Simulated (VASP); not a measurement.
# C2H2 in VASP: a series of runs

C2H2 is run at these levels: revPBE+D3(BJ), RPBE; tasks: single point.

Program: VASP 6.6.1. These are calculated values, not measurements. Logs are shortened: lines on timing, memory, paths and dates and some standing lists are left out, and cuts for length are marked.

## Step 1: The cell of the first run

The cell holds a molecule in a box, 4 atoms: a = 12.705 Å, b = 13.205 Å, c = 13.705 Å, α = 90.00°, β = 90.00°, γ = 90.00°.

## Step 2: Single point, revPBE+D3(BJ)

Contents of INCAR:

```
PREC     = Accurate       # precision mode
ENCUT    = 520            # plane-wave cutoff, eV
EDIFF    = 1E-6           # SCF threshold, eV
ISMEAR   = 0              # smearing method
SIGMA    = 0.005          # smearing width, eV
LREAL    = False          # projectors in reciprocal space
LASPH    = True           # aspherical terms in the spheres
NELM     = 120            # most SCF steps
ALGO     = Normal         # electronic algorithm
ISIF     = 2              # what is computed and relaxed
LWAVE    = False          # write WAVECAR
LCHARG   = False          # write CHGCAR
GGA      = RE             # functional
IVDW     = 12             # dispersion correction
NBANDS   = 13             # bands
GGA_COMPAT= False        
NELMDL   = -8
```

Contents of KPOINTS:

```
regular mesh
0
Gamma
  1 1 1
```

Contents of POSCAR:

```
HC
1.0
   12.7048579379      0.0000000000      0.0000000000
    0.0000000000     13.2048579379      0.0000000000
    0.0000000000      0.0000000000     13.7048579379
C H
2 2
Direct
    0.4714491128      0.5224881124      0.4724725885
    0.5349315146      0.4876803006      0.5289802087
    0.4152366093      0.5532444693      0.4223834891
    0.5910526333      0.4568684477      0.5791243737
```

Potentials or basis: VASP PAW PBE potentials, release 64 (C, H).

Run with:

```
> cat potpaw_PBE.64/C/POTCAR potpaw_PBE.64/H/POTCAR > POTCAR
> mpirun -np 1 vasp_gam > vasp.out
```

OUTCAR:

```text
PREC = Accurate
   ENCUT = 520
   EDIFF = 1E-6
   ISMEAR = 0
   LREAL = False
   LASPH = True
   NELM = 120
   ISIF = 2
   GGA = RE
   IVDW = 12
   NELMDL = -8
 IVDW          = 12

 ion  position               nearest neighbor table
   1  0.471  0.522  0.472-   3 1.07   2 1.21
   2  0.535  0.488  0.529-   4 1.07   1 1.21
   3  0.415  0.553  0.422-   1 1.07
   4  0.591  0.457  0.579-   2 1.07

  LATTYP: Found a simple orthorhombic cell.
 ALAT       =    12.7048579379
 B/A-ratio  =     1.0393550249
 C/A-ratio  =     1.0787100497

  Lattice vectors:

 A1 = (  12.7048579379,   0.0000000000,   0.0000000000)
 A2 = (   0.0000000000,  13.2048579379,   0.0000000000)
 A3 = (   0.0000000000,   0.0000000000,  13.7048579379)

Analysis of symmetry for initial positions (statically):
=====================================================================
 Subroutine PRICEL returns:
 Original cell was already a primitive cell.

 Routine SETGRP: Setting up the symmetry group for a
 simple orthorhombic supercell.

 Subroutine GETGRP returns: Found  1 space group operations
 (whereof  1 operations were pure point group operations)
 out of a pool of  8 trial point group operations.

The static configuration has the point symmetry C_1 .

Analysis of symmetry for dynamics (positions and initial velocities):
=====================================================================
 Subroutine PRICEL returns:
 Original cell was already a primitive cell.

 Routine SETGRP: Setting up the symmetry group for a
 simple orthorhombic supercell.

 Subroutine GETGRP returns: Found  1 space group operations
 (whereof  1 operations were pure point group operations)
 out of a pool of  8 trial point group operations.

The dynamic configuration has the point symmetry C_1 .

 Subroutine INISYM returns: Found  1 space group operations
 (whereof  1 operations are pure point group operations),
 and found     1 'primitive' translations

----------------------------------------------------------------------------------------

                                     Primitive cell

  volume of cell :    2299.2071

  direct lattice vectors                    reciprocal lattice vectors
    12.704857938  0.000000000  0.000000000     0.078710050  0.000000000  0.000000000
     0.000000000 13.204857938  0.000000000     0.000000000  0.075729705  0.000000000
     0.000000000  0.000000000 13.704857938     0.000000000  0.000000000  0.072966827

  length of vectors
    12.704857938 13.204857938 13.704857938     0.078710050  0.075729705  0.072966827

  position of ions in fractional coordinates (direct lattice)
     0.471449113  0.522488112  0.472472588
     0.534931515  0.487680301  0.528980209
     0.415236609  0.553244469  0.422383489
     0.591052633  0.456868448  0.579124374

  ion indices of the primitive-cell ions
   primitive index   ion index
                 1           1
                 2           2
                 3           3
                 4           4

----------------------------------------------------------------------------------------

 KPOINTS: regular mesh

Automatic generation of k-mesh.
 Grid dimensions read from file:
 generate k-points for:    1    1    1

 Generating k-lattice:

  Cartesian coordinates                     Fractional coordinates (reciprocal lattice)
     0.078710050  0.000000000  0.000000000     1.000000000  0.000000000  0.000000000
     0.000000000  0.075729705  0.000000000     0.000000000  1.000000000  0.000000000
     0.000000000  0.000000000  0.072966827     0.000000000  0.000000000  1.000000000

  Length of vectors
     0.078710050  0.075729705  0.072966827

  Shift w.r.t. Gamma in fractional coordinates (k-lattice)
     0.000000000  0.000000000  0.000000000

 Subroutine IBZKPT returns following result:
 ===========================================

 Found      1 irreducible k-points:

 Following reciprocal coordinates:
            Coordinates               Weight
  0.000000  0.000000  0.000000      1.000000
   k-points           NKPTS =      1   k-points in BZ     NKDIM =      1   number of bands    NBANDS=     13
   number of dos      NEDOS =    301   number of ions     NIONS =      4
   total plane-waves  NPLWV = ******
   dimension x,y,z NGX =    96 NGY =   98 NGZ =  108
   dimension x,y,z NGXF=   192 NGYF=  196 NGZF=  216
   ions per type =               2   2
   NGX,Y,Z   is equivalent  to a cutoff of  12.56, 12.34, 13.10 a.u.
   NGXF,Y,Z  is equivalent  to a cutoff of  25.12, 24.68, 26.20 a.u.
 SYSTEM =  unknown system
   PREC   = accura    normal or accurate (medium, high low for compatibility)
   ISTART =      0    job   : 0-new  1-cont  2-samecut
   ICHARG =      2    charge: 1-file 2-atom 10-const
   ISPIN  =      1    spin polarized calculation?
   LNONCOLLINEAR =      F non collinear calculations
   LSORBIT =      F    spin-orbit coupling
   LASPH  =      T    aspherical Exc in radial PAW
   ENCUT  =  520.0 eV  38.22 Ry    6.18 a.u.  23.62 24.55 25.48*2*pi/ulx,y,z
   NELM   =    120;   NELMIN=  2; NELMDL= -8     # of ELM steps
   EDIFF  = 0.1E-05   stopping-criterion for ELM
   LREAL  =      F    real-space projection
   EDIFFG = 0.1E-04   stopping-criterion for IOM
   NSW    =      0    number of steps for IOM
   IBRION =     -1    ionic relax: 0-MD 1-quasi-New 2-CG
   NFREE  =      0    steps in history (QN), initial steepest desc. (CG)
   ISIF   =      2    stress and relaxation
   ISYM   =      2    0-nonsym 1-usesym 2-fastsym
   POTIM  = 0.5000    time-step for ionic-motion
   TEBEG  =    0.0;   TEEND  =   0.0 temperature during run
   PSTRESS=    0.0 pullay stress
   NELECT =      10.0000    total number of electrons
   NUPDOWN=      -1.0000    fix difference up-down
   EMIN   =  10.00;   EMAX   =-10.00  energy-range for DOS
   EFERMI =   0.00;   METHOD = LEGACY
   ISMEAR =     0;   SIGMA  =   0.01  broadening in eV -4-tet -1-fermi 0-gaus
   EFERMI_NEDOS =   21; number of points for ismear=-14 and -15
   IALGO  =     38    algorithm
   IMIX   =      4    mixing-type and parameters
     AMIX     =   0.40;   BMIX     =  1.00
     AMIX_MAG =   1.60;   BMIX_MAG =  1.00
  volume/ion in A,a.u.               =     574.80      3878.95
  Fermi-wavevector in a.u.,A,eV,Ry     =   0.267228  0.504988  0.971604  0.071411
  Thomas-Fermi vector in A             =   1.102288
   LORBIT       =      0    0 simple, 1 ext, 2 COOP (PROOUT), +10 PAW based schemes
   GGA     = RE    functional components
   LHFCALC =     F    Hartree Fock is set to
   AEXX    =    0.0000 exact exchange contribution
   IVDW    =    12    specifies the selected vdW correction
   LEPSILON=     F    determine dielectric tensor
   LRPA    =     F    only Hartree local field effects (RPA)
 non-spin polarized calculation
 Gauss-broadening in eV      SIGMA  =   0.01
  energy-cutoff  :      520.00
  volume of cell :     2299.21
 maximum number of plane-waves:     30981
 NGX is ok and might be reduce to    96

 number of electron      10.0000001 magnetization

 Free energy of the ion-electron system (eV)
  ---------------------------------------------------
  ext. energy  EPLUGINS =         0.00000000
  ---------------------------------------------------
  free energy    TOTEN  =       -22.65011101 eV

  energy without entropy =      -22.65011101  energy(sigma->0) =      -22.65011101

 E-fermi :  -7.0011     XC(G=0):  -0.4130

 val. band max:       -7.0427366392   @ k =   0.0000   0.0000   0.0000
 cond. band min:      -0.3326695123   @ k =   0.0000   0.0000   0.0000
 fundamental gap:      6.7100671269
 Fermi energy:        -7.0010942732

 k-point     1 :       0.0000    0.0000    0.0000
  band No.  band energies     occupation
      1     -18.5275      2.00000
      2     -13.9535      2.00000
      3     -12.0478      2.00000
      4      -7.0430      2.00000
      5      -7.0427      2.00000
      6      -0.3327      0.00000
      7      -0.3248      0.00000
      8      -0.3223      0.00000
      9       0.1208      0.00000
     10       0.5341      0.00000
     11       0.5736      0.00000
     12       0.6185      0.00000
     13       0.7743      0.00000

------------------------ aborting loop because EDIFF is reached ----------------------------------------

 Edisp (eV)   -0.09779

 E8    (eV) :    -0.0580

  FORCE on cell =-STRESS in cart. coord.  units (eV):
  Direction    XX          YY          ZZ          XY          YZ          ZX
  --------------------------------------------------------------------------------------
  -------------------------------------------------------------------------------------
  Total      -0.00405    -0.02845    -0.00639    -0.02188    -0.02096     0.03643
  in kB      -0.00282    -0.01982    -0.00445    -0.01525    -0.01461     0.02538
  external pressure =       -0.01 kB  Pullay stress =        0.00 kB

 VOLUME and BASIS-vectors are now :
 -----------------------------------------------------------------------------
  energy-cutoff  :      520.00
  volume of cell :     2299.21
      direct lattice vectors                 reciprocal lattice vectors
    12.704857938  0.000000000  0.000000000     0.078710050  0.000000000  0.000000000
     0.000000000 13.204857938  0.000000000     0.000000000  0.075729705  0.000000000
     0.000000000  0.000000000 13.704857938     0.000000000  0.000000000  0.072966827

 POSITION                                       TOTAL-FORCE (eV/Angst)
 -----------------------------------------------------------------------------------
      5.98969      6.89938      6.47517        -0.083039      0.045555     -0.081754
      6.79623      6.43975      7.24960         0.080656     -0.046812      0.082956
      5.27552      7.30551      5.78871         0.011594     -0.004970      0.010779
      7.50924      6.03288      7.93682        -0.009212      0.006228     -0.011982
 -----------------------------------------------------------------------------------
    total drift:                               -0.000095     -0.000014      0.000033

  FREE ENERGIE OF THE ION-ELECTRON SYSTEM (eV)
  ---------------------------------------------------
  free  energy   TOTEN  =       -22.7479044784 eV

  energy  without entropy=      -22.7479044784  energy(sigma->0) =      -22.74790448
```

Wall time 2.6 min (1 thread of Intel Xeon 8481C, shared host); peak memory 1.6 GiB.

What came out:

- Free energy: -22.7479 eV
- Largest force: 0.125 eV/Å
- Gap between the frontier levels: 6.71 eV
- Dispersion energy per atom: -0.024 eV

Forces in eV/Å, atoms in the order of the input:
```
C   -0.083  0.046 -0.082
C    0.081 -0.047  0.083
H    0.012 -0.005  0.011
H   -0.009  0.006 -0.012
```

Caveat: the PAW data sets were made with another functional, which shifts forces and pressure a little.

## Step 3: Single point, RPBE

Contents of INCAR:

```
ALGO = Normal
EDIFF = 1E-6
ENCUT = 520
GGA = RP
GGA_COMPAT = False
ISIF = 2
ISMEAR = 0
LASPH = True
LCHARG = False
LREAL = False
LWAVE = False
NBANDS = 13
NELM = 120
NELMDL = -8
PREC = Accurate
SIGMA = 0.005
```

Contents of KPOINTS:

```
k-points
0
Gamma
  1 1 1
```

Contents of POSCAR:

```
HC
1.0
   12.7048579379      0.0000000000      0.0000000000
    0.0000000000     13.2048579379      0.0000000000
    0.0000000000      0.0000000000     13.7048579379
C H
2 2
Direct
    0.4715188700      0.5224566100      0.4725301800
    0.5348723500      0.4877187200      0.5289157200
    0.4153004000      0.5532027000      0.4224472300
    0.5909782500      0.4569033000      0.5790675300
```

Potentials or basis: VASP PAW PBE potentials, release 64 (C, H).

Run with:

```
> cat potpaw_PBE.64/C/POTCAR potpaw_PBE.64/H/POTCAR > POTCAR
> mpirun -np 1 vasp_gam > vasp.out
```

Run time: 3.4 min. Hardware: 1 thread of Intel Xeon 8481C, shared host; peak memory 1.6 GiB.

It converged, with:

```
Free energy                     : -22.5780 eV
Largest force                   : 0.483 eV/Å
Gap between the frontier levels : 6.72 eV
```

Forces on the atoms (eV/Å):
```
C   -0.322  0.181 -0.311
C    0.319 -0.183  0.313
H    0.006 -0.001  0.005
H   -0.003  0.003 -0.007
```

Levels at points of the mesh, in eV from the valence-band top:
```tsv
k point	band 1	band 2	band 3	band 4	band 5	band 6	band 7	band 8	band 9	band 10
(0.00, 0.00, 0.00)	-11.51	-6.91	-5.00	0.00	0.00	6.72	6.73	6.75	7.18	7.59
```

Caveat: the PAW data sets were made with another functional, which shifts forces and pressure a little.

## Step 4: Single point, RPBE

Contents of INCAR:

```
SYSTEM = HC
ALGO = Normal
EDIFF = 1E-6
ENCUT = 520
GGA = RP
GGA_COMPAT = .FALSE.
ISIF = 2
ISMEAR = 0
LASPH = .TRUE.
LCHARG = .FALSE.
LREAL = .FALSE.
LWAVE = .FALSE.
NBANDS = 13
NELM = 120
NELMDL = -8
PREC = Accurate
SIGMA = 0.005
```

Contents of KPOINTS:

```
k-points
0
G
  1 1 1
  0 0 0
```

Contents of POSCAR:

```
HC
1.0
   12.7048579379      0.0000000000      0.0000000000
    0.0000000000     13.2048579379      0.0000000000
    0.0000000000      0.0000000000     13.7048579379
C H
2 2
Direct
    0.4714230652      0.5225023685      0.4724494403
    0.5349574823      0.4876660376      0.5290033488
    0.4152000705      0.5532645186      0.4223508937
    0.5910892520      0.4568484053      0.5791569772
```

Run with:

```
> cat potpaw_PBE.64/C/POTCAR potpaw_PBE.64/H/POTCAR > POTCAR
> mpirun -np 1 vasp_gam > vasp.out
```

Run time: 2.8 min. Hardware: 1 thread of Intel Xeon 8481C, shared host; peak memory 1.6 GiB.

It converged, with:

* Free energy: -22.5790 eV
* Largest force: 0.130 eV/Å
* Gap between the frontier levels: 6.69 eV

Forces on the atoms (eV/Å):
```
C   -0.086  0.048 -0.085
C    0.084 -0.049  0.086
H    0.010 -0.004  0.010
H   -0.008  0.006 -0.011
```

Levels at points of the mesh, in eV from the valence-band top:
```tsv
k point	band 2	band 3	band 4	band 5	band 6	band 7	band 8	band 9
(0.00, 0.00, 0.00)	-6.93	-5.01	0.00	0.00	6.69	6.70	6.73	7.17
```

Caveat: the PAW data sets were made with another functional, which shifts forces and pressure a little.

(Part 1 of 2 ends here.)
